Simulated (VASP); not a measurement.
A run of VASP 6.6.1 is set up as follows.

Contents of INCAR:

```
  PREC = Accurate
  ENCUT = 500
  EDIFF = 1E-6
  ISMEAR = -1
  SIGMA = 0.1
  LREAL = F
  LASPH = T
  NELM = 120
  ALGO = Normal
  ISIF = 2
  LWAVE = F
  LCHARG = T
  GGA = PS
  LELF = T
  LVHAR = T
  NBANDS = 12
  GGA_COMPAT = F
```

KPOINTS

```
regular mesh
0
Gamma
  6 6 6
```

POSCAR

```
Ga
1.0
    0.0000000000      3.6903230000      3.6903230000
    3.6903230000      0.0000000000      3.6903230000
    3.6903230000      3.6903230000      0.0000000000
Ga
1
Direct
    0.0000000000      0.0000000000      0.0000000000
```

Potentials or basis: VASP PAW PBE potentials, release 64 (Ga_d).

Launch:

```sh
$ cat potpaw_PBE.64/Ga_d/POTCAR > POTCAR
$ mpirun -np 1 vasp_std > vasp.out
```

Q: Predict the band gap on the k mesh.

A: Zero (an odd number of electrons rules out a gap without spin polarisation).

Q: Estimate the pressure.

A: -1.6 GPa.

Caveat: the PAW data sets were made with another functional, which shifts forces and pressure a little.

Time and hardware: the PBEsol single point behind this needed 8.4 s on one MPI rank of Intel Xeon 6975P-C (Granite Rapids). The host was shared with other jobs.
